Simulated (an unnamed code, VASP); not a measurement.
## Zr: VASP beside the unnamed code

INCAR

```
ALGO = Normal ; EDIFF = 1E-7
ENCUT = 520 ; GGA = RE
ISIF = 2 ; ISMEAR = -1
LASPH = True ; LCHARG = False
LREAL = False ; LWAVE = False
NBANDS = 19 ; NELM = 100
PREC = Accurate ; SIGMA = 0.1
```

KPOINTS

```
k-points
0
Gamma
  13 13 7
```

Contents of POSCAR:

```
Zr
1.0
   -1.7967902865      2.1867305584      1.6014955423
    2.1867305584     -1.7967902865      1.6014955423
    3.6248910884      3.6248910884     -0.8873192202
Zr
2
Direct
    0.0415204800      0.9584795200      0.0000000000
    0.7084795200      0.2915204800      0.5000000000
```

Input for the unnamed code:

```yaml
crystal:
  lattice:
    - [-1.7967902865, 2.1867305584, 1.6014955423]
    - [2.1867305584, -1.7967902865, 1.6014955423]
    - [3.6248910884, 3.6248910884, -0.8873192202]
  atoms:
    - { symbol: Zr, position: [0.04152048, 0.95847952, 0.0] }
    - { symbol: Zr, position: [0.70847952, 0.29152048, 0.5] }
hamiltonian:
  xc: revpbe
  pseudopotentials:
    kind: paw
    paw:
      Zr: "pseudopotentials/Zr.paw"
basis:
  ecutwfc: 420
  fft_grid_basis: typed
kpoints:
  mp_grid: { grid: [13, 13, 7], shift: [0, 0, 0] }
magnetization:
  spin_polarized: false
scf:
  occupations: { method: fermi_dirac, width: 0.1 }
  lower_state_search: "off"
output:
  stress: true
```

Alike in both runs: task single point; functional revPBE; k mesh 13 × 13 × 7; occupations fermi-dirac, width 0.1 eV; no spin polarisation.

|  | VASP | unnamed code |
| --- | --- | --- |
| version | VASP 6.6.1 | unnamed code |
| potentials or method | VASP PAW PBE potentials, release 64 (Zr_sv) | plane waves (420 eV) with PAW, scalar-relativistic |
| plane-wave cutoff (eV) | 520 | 420 |
| valence electrons in the cell | 24 | 24 |

|  | VASP | unnamed code | unnamed code less VASP |
| --- | --- | --- | --- |
| pressure (GPa) | 0.0 | 0.0 | +0.01 |
| traceless stress, the component that is largest in VASP (GPa) | 0.06 | 0.06 | +0.004 |

VASP's potentials were made for PBE, not for revPBE. With one functional, cell and mesh, what is left measures potentials, basis and numerics.
